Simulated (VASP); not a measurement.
# ZnO in VASP: a series of runs

The runs below take ZnO through single point, with PBE.

Program: VASP 6.6.1. These are calculated values, not measurements. Logs are shortened: lines on timing, memory, paths and dates and some standing lists are left out, and cuts for length are marked.

### Step 1. The cell of the first run

Symmetry: Fm-3m, No. 225, cubic system. Conventional cell: a = 4.368 Å, b = 4.368 Å, c = 4.368 Å, α = 90.00°, β = 90.00°, γ = 90.00°. Within 2.9 Å of Zn (site symmetry m-3m) lie 6 O at 2.18 Å. Within 2.9 Å of O (site symmetry m-3m) lie 6 Zn at 2.18 Å.

### Step 2. Single point, PBE

Contents of INCAR:

```
PREC = Accurate
ENCUT = 520
EDIFF = 1E-6
ISMEAR = -1
SIGMA = 0.05
LREAL = F
LASPH = T
NELM = 80
ALGO = Normal
ISIF = 2
LWAVE = F
LCHARG = F
GGA = PE
NBANDS = 16
```

Contents of KPOINTS:

```
regular mesh
0
Gamma
  11 11 11
```

Contents of POSCAR:

```
ZnO
1.0
    0.0000000000      2.1838095843      2.1838095843
    2.1838095843      0.0000000000      2.1838095843
    2.1838095843      2.1838095843      0.0000000000
Zn O
1 1
Direct
    0.0000000000      0.0000000000      0.0000000000
    0.5000000000      0.5000000000      0.5000000000
```

Potentials or basis: VASP PAW PBE potentials, release 64 (Zn, O).

On the command line:

```sh
$ cat potpaw_PBE.64/Zn/POTCAR potpaw_PBE.64/O/POTCAR > POTCAR
$ mpirun -np 1 vasp_std > vasp.out
```

OUTCAR:

```text
PREC = Accurate
   ENCUT = 520
   EDIFF = 1E-6
   ISMEAR = -1
   LREAL = F
   LASPH = T
   NELM = 80
   ISIF = 2
   GGA = PE

 ion  position               nearest neighbor table
   1  0.000  0.000  0.000-   2 2.18   2 2.18   2 2.18   2 2.18   2 2.18   2 2.18
   2  0.500  0.500  0.500-   1 2.18   1 2.18   1 2.18   1 2.18   1 2.18   1 2.18

  LATTYP: Found a face centered cubic cell.
 ALAT       =     4.3676191686

  Lattice vectors:

 A1 = (   0.0000000000,   2.1838095843,   2.1838095843)
 A2 = (   2.1838095843,   0.0000000000,   2.1838095843)
 A3 = (   2.1838095843,   2.1838095843,   0.0000000000)

Analysis of symmetry for initial positions (statically):
=====================================================================
 Subroutine PRICEL returns:
 Original cell was already a primitive cell.

 Routine SETGRP: Setting up the symmetry group for a
 face centered cubic supercell.

 Subroutine GETGRP returns: Found 48 space group operations
 (whereof 48 operations were pure point group operations)
 out of a pool of 48 trial point group operations.

The static configuration has the point symmetry O_h .

Analysis of symmetry for dynamics (positions and initial velocities):
=====================================================================
 Subroutine PRICEL returns:
 Original cell was already a primitive cell.

 Routine SETGRP: Setting up the symmetry group for a
 face centered cubic supercell.

 Subroutine GETGRP returns: Found 48 space group operations
 (whereof 48 operations were pure point group operations)
 out of a pool of 48 trial point group operations.

The dynamic configuration has the point symmetry O_h .

 Subroutine INISYM returns: Found 48 space group operations
 (whereof 48 operations are pure point group operations),
 and found     1 'primitive' translations

----------------------------------------------------------------------------------------

                                     Primitive cell

  volume of cell :      20.8293

  direct lattice vectors                    reciprocal lattice vectors
     0.000000000  2.183809584  2.183809584    -0.228957691  0.228957691  0.228957691
     2.183809584  0.000000000  2.183809584     0.228957691 -0.228957691  0.228957691
     2.183809584  2.183809584  0.000000000     0.228957691  0.228957691 -0.228957691

  length of vectors
[... 74 lines left out ...]
   ISTART =      0    job   : 0-new  1-cont  2-samecut
   ICHARG =      2    charge: 1-file 2-atom 10-const
   ISPIN  =      1    spin polarized calculation?
   LNONCOLLINEAR =      F non collinear calculations
   LSORBIT =      F    spin-orbit coupling
   LASPH  =      T    aspherical Exc in radial PAW
   ENCUT  =  520.0 eV  38.22 Ry    6.18 a.u.   5.74  5.74  5.74*2*pi/ulx,y,z
   NELM   =     80;   NELMIN=  2; NELMDL= -5     # of ELM steps
   EDIFF  = 0.1E-05   stopping-criterion for ELM
   LREAL  =      F    real-space projection
   EDIFFG = 0.1E-04   stopping-criterion for IOM
   NSW    =      0    number of steps for IOM
   IBRION =     -1    ionic relax: 0-MD 1-quasi-New 2-CG
   NFREE  =      0    steps in history (QN), initial steepest desc. (CG)
   ISIF   =      2    stress and relaxation
   ISYM   =      2    0-nonsym 1-usesym 2-fastsym
   POTIM  = 0.5000    time-step for ionic-motion
   TEBEG  =    0.0;   TEEND  =   0.0 temperature during run
   PSTRESS=    0.0 pullay stress
   NELECT =      18.0000    total number of electrons
   NUPDOWN=      -1.0000    fix difference up-down
   EMIN   =  10.00;   EMAX   =-10.00  energy-range for DOS
   EFERMI =   0.00;   METHOD = LEGACY
   ISMEAR =    -1;   SIGMA  =   0.05  broadening in eV -4-tet -1-fermi 0-gaus
   EFERMI_NEDOS =   21; number of points for ismear=-14 and -15
   IALGO  =     38    algorithm
   IMIX   =      4    mixing-type and parameters
     AMIX     =   0.40;   BMIX     =  1.00
     AMIX_MAG =   1.60;   BMIX_MAG =  1.00
  volume/ion in A,a.u.               =      10.41        70.28
  Fermi-wavevector in a.u.,A,eV,Ry     =   1.559340  2.946726 33.083139  2.431542
  Thomas-Fermi vector in A             =   2.662713
   LORBIT       =      0    0 simple, 1 ext, 2 COOP (PROOUT), +10 PAW based schemes
   GGA     = PE    functional components
   LHFCALC =     F    Hartree Fock is set to
   AEXX    =    0.0000 exact exchange contribution
   IVDW    =     0    specifies the selected vdW correction
   LEPSILON=     F    determine dielectric tensor
   LRPA    =     F    only Hartree local field effects (RPA)
 non-spin polarized calculation
  energy-cutoff  :      520.00
  volume of cell :       20.83
 maximum number of plane-waves:       572
   NGX = 11   NGY = 11   NGZ = 11

 number of electron      18.0000001 magnetization

 Free energy of the ion-electron system (eV)
  ---------------------------------------------------
  ext. energy  EPLUGINS =         0.00000000
  ---------------------------------------------------
  free energy    TOTEN  =        -8.62862183 eV

  energy without entropy =       -8.62860517  energy(sigma->0) =       -8.62861350

 E-fermi :   2.5235     XC(G=0): -11.9527

 val. band max:        2.1034786089   @ k =   0.4545   0.0000   0.0000
 cond. band min:       2.7340101252   @ k =   0.0000   0.0000   0.0000
 fundamental gap:      0.6305315163
 Fermi energy:         2.5235363234

 k-point     1 :       0.0000    0.0000    0.0000
  band No.  band energies     occupation
      1     -15.9316      2.00000
      2      -2.6434      2.00000
      3      -2.6434      2.00000
      4      -2.6434      2.00000
      5      -2.4544      2.00000
      6      -2.4544      2.00000
[... 433 lines left out ...]
      3      -3.1726      2.00000
      4      -2.9527      2.00000
      5      -2.4892      2.00000
      6      -2.3026      2.00000
[... 8 lines left out ...]
     15      22.8428      0.00000
     16      24.2990      0.00000

 [... further k-points ...]
[... 5 lines left out ...]
  --------------------------------------------------------------------------------------
  -------------------------------------------------------------------------------------
  Total       -0.4210389     -0.4210389     -0.4210389      0.0000000     -0.0000000     -0.0000000
  in kB      -32.3860921    -32.3860921    -32.3860921      0.0000000     -0.0000000     -0.0000000
  external PRESSURE =     -32.3860921 kB  Pullay stress =       0.0000000 kB

 VOLUME and BASIS-vectors are now :
 -----------------------------------------------------------------------------
  energy-cutoff  :      520.00
  volume of cell :       20.83
      direct lattice vectors                 reciprocal lattice vectors
     0.000000000  2.183809584  2.183809584    -0.228957691  0.228957691  0.228957691
     2.183809584  0.000000000  2.183809584     0.228957691 -0.228957691  0.228957691
     2.183809584  2.183809584  0.000000000     0.228957691  0.228957691 -0.228957691

 POSITION                                       TOTAL-FORCE (eV/Angst)
 -----------------------------------------------------------------------------------
      0.00000      0.00000      0.00000         0.000000      0.000000      0.000000
      2.18381      2.18381      2.18381         0.000000      0.000000      0.000000
 -----------------------------------------------------------------------------------
    total drift:                                0.000000     -0.000000     -0.000000

  FREE ENERGIE OF THE ION-ELECTRON SYSTEM (eV)
  ---------------------------------------------------
  free  energy   TOTEN  =        -8.6286218297 eV

  energy  without entropy=       -8.6286051726  energy(sigma->0) =       -8.62861350
```

stdout:

```text
POSCAR found type information on POSCAR ZnO
 POSCAR found :  2 types and       2 ions
 scaLAPACK will be used
 LDA part: xc-table for (Slater+PW92), standard interpolation
 POSCAR, INCAR and KPOINTS ok, starting setup
 FFT: planning ... GRIDC
 FFT: planning ... GRID_SOFT
 FFT: planning ... GRID
 WAVECAR not read
 entering main loop
```

It took 18 s on 1 thread of Intel Xeon 8259CL, shared host; peak memory 0.15 GiB.

Results:

```
Free energy            : -8.6286 eV
Pressure               : -3.2 GPa
Band gap on the k mesh : 0.63 eV, indirect (least direct gap 1.76 eV)
```

A k mesh can miss the band edges. A hybrid or GW would open this gap; PBE tends to underestimate it.

### Step 3. Single point, PBE

This run uses another cell than the first one, of 10.62 Å³/atom, 1.020 times its volume.

Contents of INCAR:

```
ALGO = Normal
EDIFF = 1E-7
ENCUT = 520
GGA = PE
ISIF = 2
ISMEAR = -1
LASPH = True
LCHARG = True
LELF = True
LREAL = False
LVHAR = True
LWAVE = False
NBANDS = 16
NELM = 100
PREC = Accurate
SIGMA = 0.05
```

Contents of KPOINTS:

```
k-points
0
Gamma
  11 11 11
```

Contents of POSCAR:

```
ZnO
1.0
    0.0000000000      2.1979905633      2.1979905633
    2.1979905633      0.0000000000      2.1979905633
    2.1979905633      2.1979905633      0.0000000000
Zn O
1 1
Direct
    0.0000000000      0.0000000000      0.0000000000
    0.5000000000      0.5000000000      0.5000000000
```

Potentials or basis: VASP PAW PBE potentials, release 64 (Zn, O).

On the command line:

```sh
$ cat potpaw_PBE.64/Zn/POTCAR potpaw_PBE.64/O/POTCAR > POTCAR
$ mpirun -np 1 vasp_std > vasp.out
```

OUTCAR:

```text
EDIFF = 1E-7
   ENCUT = 520
   GGA = PE
   ISIF = 2
   ISMEAR = -1
   LASPH = True
   LREAL = False
   NELM = 100
   PREC = Accurate

 ion  position               nearest neighbor table
   1  0.000  0.000  0.000-   2 2.20   2 2.20   2 2.20   2 2.20   2 2.20   2 2.20
   2  0.500  0.500  0.500-   1 2.20   1 2.20   1 2.20   1 2.20   1 2.20   1 2.20

  LATTYP: Found a face centered cubic cell.
 ALAT       =     4.3959811266

  Lattice vectors:

 A1 = (   0.0000000000,   2.1979905633,   2.1979905633)
 A2 = (   2.1979905633,   0.0000000000,   2.1979905633)
[... 624 lines left out ...]
      4      -3.0907      2.00000
      5      -2.6587      2.00000
      6      -2.4802      2.00000
[... 8 lines left out ...]
     15      22.4342      0.00000
     16      23.8940      0.00000

 [... further k-points ...]
[... 5 lines left out ...]
  --------------------------------------------------------------------------------------
  -------------------------------------------------------------------------------------
  Total       -0.7982167     -0.7982167     -0.7982167     -0.0000000     -0.0000000      0.0000000
  in kB      -60.2176657    -60.2176657    -60.2176657     -0.0000000     -0.0000000      0.0000000
  external PRESSURE =     -60.2176657 kB  Pullay stress =       0.0000000 kB

 VOLUME and BASIS-vectors are now :
 -----------------------------------------------------------------------------
  energy-cutoff  :      520.00
  volume of cell :       21.24
      direct lattice vectors                 reciprocal lattice vectors
     0.000000000  2.197990563  2.197990563    -0.227480503  0.227480503  0.227480503
     2.197990563  0.000000000  2.197990563     0.227480503 -0.227480503  0.227480503
     2.197990563  2.197990563  0.000000000     0.227480503  0.227480503 -0.227480503

 POSITION                                       TOTAL-FORCE (eV/Angst)
 -----------------------------------------------------------------------------------
      0.00000      0.00000      0.00000        -0.000000     -0.000000      0.000000
      2.19799      2.19799      2.19799         0.000000      0.000000     -0.000000
 -----------------------------------------------------------------------------------
    total drift:                                0.000000     -0.000000     -0.000000

  FREE ENERGIE OF THE ION-ELECTRON SYSTEM (eV)
  ---------------------------------------------------
  free  energy   TOTEN  =        -8.6171856382 eV

  energy  without entropy=       -8.6171519012  energy(sigma->0) =       -8.61716877
```

It took 24 s on 1 thread of Intel Xeon 8259CL, shared host; peak memory 0.15 GiB.

What came out:

```yaml
Free_energy: -8.6172 eV
Pressure: -6.0 GPa
Band_gap_on_the_k_mesh: 0.55 eV, indirect (least direct gap 1.62 eV)
```

Levels at points of the mesh, in eV from the valence-band top:
| k point | band 6 | band 7 | band 8 | band 9 | band 10 | band 11 | band 12 | band 13 |
| --- | --- | --- | --- | --- | --- | --- | --- | --- |
| (0.00, 0.00, 0.00) | -4.54 | -1.07 | -1.07 | -1.07 | 0.55 | 17.53 | 17.53 | 17.53 |

### Step 4. Single point, PBE

This run uses another cell than the first one, of 10.82 Å³/atom, 1.039 times its volume.

Contents of INCAR:

```
ALGO = Normal ; EDIFF = 1E-6
ENCUT = 520 ; GGA = PE
ISIF = 2 ; ISMEAR = -1
LASPH = T ; LCHARG = F
LREAL = F ; LWAVE = F
NBANDS = 16 ; NELM = 60
PREC = Accurate ; SIGMA = 0.05
```

KPOINTS is that of step 3.

Contents of POSCAR:

```
ZnO
1.0
    0.0000000000      2.2119908807      2.2119908807
    2.2119908807      0.0000000000      2.2119908807
    2.2119908807      2.2119908807      0.0000000000
Zn O
1 1
Direct
    0.0000000000      0.0000000000      0.0000000000
    0.5000000000      0.5000000000      0.5000000000
```

On the command line:

```sh
$ cat potpaw_PBE.64/Zn/POTCAR potpaw_PBE.64/O/POTCAR > POTCAR
$ mpirun -np 1 vasp_std > vasp.out
```

Run time: 20 s. Hardware: 1 thread of Intel Xeon 8259CL, shared host; peak memory 0.15 GiB.

The run converged. Its results:

* Free energy: -8.5990 eV
* Pressure: -8.6 GPa
* Band gap on the k mesh: 0.47 eV, indirect (least direct gap 1.48 eV)

Levels at points of the mesh, in eV from the valence-band top:
```
           k point  band 5  band 6  band 7  band 8  band 9  band 10  band 11  band 12  band 13  band 14
(0.00, 0.00, 0.00)   -4.54   -4.54   -1.01   -1.01   -1.01     0.47    17.41    17.41    17.41    17.97
```

A k mesh can miss the band edges. A hybrid or GW would open this gap; PBE tends to underestimate it.

### Step 5. Single point, PBE (atoms moved at random)

Contents of INCAR:

```
SYSTEM = ZnO
  ALGO = Normal
  EDIFF = 1E-6
  ENCUT = 520
  GGA = PE
  ISIF = 2
  ISMEAR = -1
  LASPH = .True.
  LCHARG = .False.
  LREAL = .False.
  LWAVE = .False.
  NBANDS = 16
  NELM = 100
  PREC = Accurate
  SIGMA = 0.05
```

Contents of KPOINTS:

```
k-points
0
Gamma
  11 11 11
  0 0 0
```

Contents of POSCAR:

```
ZnO
1.0
    0.0000000000      2.1694420000      2.1694420000
    2.1694420000      0.0000000000      2.1694420000
    2.1694420000      2.1694420000      0.0000000000
Zn O
1 1
Direct
   -0.0191250000      0.0154790000     -0.0026870000
    0.5182610000      0.4881970000      0.4767460000
```

Potentials or basis: VASP PAW PBE potentials, release 64 (Zn, O).

On the command line:

```sh
$ cat potpaw_PBE.64/Zn/POTCAR potpaw_PBE.64/O/POTCAR > POTCAR
$ mpirun -np 1 vasp_std > vasp.out
```

OUTCAR:

```text
SYSTEM = ZnO
   EDIFF = 1E-6
   ENCUT = 520
   GGA = PE
   ISIF = 2
   ISMEAR = -1
   LASPH = .True.
   LREAL = .False.
   NELM = 100
   PREC = Accurate

 ion  position               nearest neighbor table
   1  0.981  0.015  0.997-   2 2.07   2 2.14   2 2.15   2 2.19   2 2.21   2 2.27
   2  0.518  0.488  0.477-   1 2.07   1 2.14   1 2.15   1 2.19   1 2.21   1 2.27

  LATTYP: Found a face centered cubic cell.
 ALAT       =     4.3388840000

  Lattice vectors:

 A1 = (   0.0000000000,   2.1694420000,   2.1694420000)
 A2 = (   2.1694420000,   0.0000000000,   2.1694420000)
[... 625 lines left out ...]
      5      -2.4330      2.00000
      6      -2.3105      2.00000
[... 8 lines left out ...]
     15      23.0407      0.00000
     16      23.1429      0.00000

 [... further k-points ...]
[... 5 lines left out ...]
  --------------------------------------------------------------------------------------
  -------------------------------------------------------------------------------------
  Total        0.3317861      0.0117321     -0.0159564      0.0178429     -0.0033113      0.0106664
  in kB       26.0312269      0.9204719     -1.2519074      1.3999174     -0.2597943      0.8368667
  external PRESSURE =       8.5665971 kB  Pullay stress =       0.0000000 kB

 VOLUME and BASIS-vectors are now :
 -----------------------------------------------------------------------------
  energy-cutoff  :      520.00
  volume of cell :       20.42
      direct lattice vectors                 reciprocal lattice vectors
     0.000000000  2.169442000  2.169442000    -0.230474011  0.230474011  0.230474011
     2.169442000  0.000000000  2.169442000     0.230474011 -0.230474011  0.230474011
     2.169442000  2.169442000  0.000000000     0.230474011  0.230474011 -0.230474011

 POSITION                                       TOTAL-FORCE (eV/Angst)
 -----------------------------------------------------------------------------------
      2.19719      4.29156      2.16153        -0.251707      0.071436      0.042046
      2.09339      2.15861      2.18345         0.251707     -0.071436     -0.042046
 -----------------------------------------------------------------------------------
    total drift:                                0.001340     -0.000130      0.000378

  FREE ENERGIE OF THE ION-ELECTRON SYSTEM (eV)
  ---------------------------------------------------
  free  energy   TOTEN  =        -8.6184455478 eV

  energy  without entropy=       -8.6184391131  energy(sigma->0) =       -8.61844233
```

stdout:

```text
POSCAR found type information on POSCAR ZnO
 POSCAR found :  2 types and       2 ions
 scaLAPACK will be used
 LDA part: xc-table for (Slater+PW92), standard interpolation
 POSCAR, INCAR and KPOINTS ok, starting setup
 FFT: planning ... GRIDC
 FFT: planning ... GRID_SOFT
 FFT: planning ... GRID
 WAVECAR not read
 entering main loop
```

Run time: 1.7 min. Hardware: 1 thread of Intel Xeon 6975P-C, shared host; peak memory 0.32 GiB.

Results:

```yaml
Free_energy: -8.6184 eV
Pressure: 0.9 GPa
Largest_force: 0.265 eV/Å
Band_gap_on_the_k_mesh: 0.72 eV, indirect (least direct gap 1.85 eV)
```

Forces in eV/Å, atoms in the order of the input:
```
Zn  -0.252  0.071  0.042
O    0.252 -0.071 -0.042
```

Levels at points of the mesh, in eV from the valence-band top:
```tsv
k point	band 5	band 6	band 7	band 8	band 9	band 10	band 11	band 12	band 13	band 14
(0.00, 0.00, 0.00)	-4.64	-4.58	-1.15	-1.15	-1.12	0.72	17.48	17.55	17.72	18.25
```

Caveat: the cell differs from its parent crystal (atoms moved at random). A k mesh can miss the band edges.

### Step 6. Overview

| cell | gap on the mesh (eV) | pressure (GPa) |
| --- | --- | --- |
| a = 3.088 Å, angles 60.0°, 2 atoms | 0.63 | -3.2 |
| a = 3.108 Å, angles 60.0°, 2 atoms | 0.55 | -6.0 |
| a = 3.128 Å, angles 60.0°, 2 atoms | 0.47 | -8.6 |
| a = 3.068 Å, angles 60.0°, 2 atoms | 0.72 | 0.9 |

Alike in all rows: task single point; level PBE; potentials or basis VASP PAW PBE potentials, release 64 (Zn, O); no spin polarisation; k mesh 11 × 11 × 11; cutoff (eV) 520; smearing fermi-dirac 0.05 eV.

Absolute energies hang on the potentials; compare differences alone.
